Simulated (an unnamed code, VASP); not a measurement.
## Pd in VASP and in the unnamed code

```
CELL_PARAMETERS angstrom
0.00000 1.91932 1.91932
1.91932 0.00000 1.91932
1.91932 1.91932 0.00000
ATOMIC_POSITIONS crystal
Pd 0.00000 0.00000 0.00000
```

Alike in both runs: functional LDA; k mesh 18 × 18 × 18; occupations gaussian, width 0.1 eV; no spin polarisation.

The unnamed code relaxed the structure, and its values are those at the end. VASP's run is a single point on that final structure, the one shown.

|  | VASP | unnamed code |
| --- | --- | --- |
| version | VASP 6.6.1 | unnamed code |
| potentials or method | VASP PAW LDA potentials, release 64 (Pd) | scalar-relativistic, plane waves, PAW |
| plane-wave cutoff (eV) | 500 | 420 |
| valence electrons in the cell | 10 | 18 |

VASP gave:

```
gap on the k mesh at the Fermi level (eV) : none
pressure (GPa)                            : 0.4
```

Problem. Estimate the unnamed code's values.

Solution. gap on the k mesh at the Fermi level (eV): none; pressure (GPa): 0.0.

The unnamed code warns that its potentials were made for another functional, while VASP's fit it. LDA's correlation is that of Perdew and Zunger in VASP and of Perdew and Wang (1992) in the unnamed code. A gap of «none» marks a metal or a gap that the smearing closes. VASP's potentials hold 10 valence electrons a cell and the unnamed code's 18, so a difference there can come from the potentials and not from the codes.

Run times:

|  | VASP | unnamed code |
| --- | --- | --- |
| wall time | not given | 2.7 s |
| run on | 1 core | 6 threads |
| processor | Intel Xeon 8259CL | Arm Neoverse V2 |
| launch command | `mpirun -np 1 vasp_std > vasp.out` | `dft run input.yaml --threads 6 --pin off --max-ram 17408MiB --backend cpu --events-out ev --progress --plain --runs-dir out` |

Each run was timed once on a shared host, so it is rough. The unnamed code's time covers its whole relaxation, of 6 steps. The unnamed code was a development build.
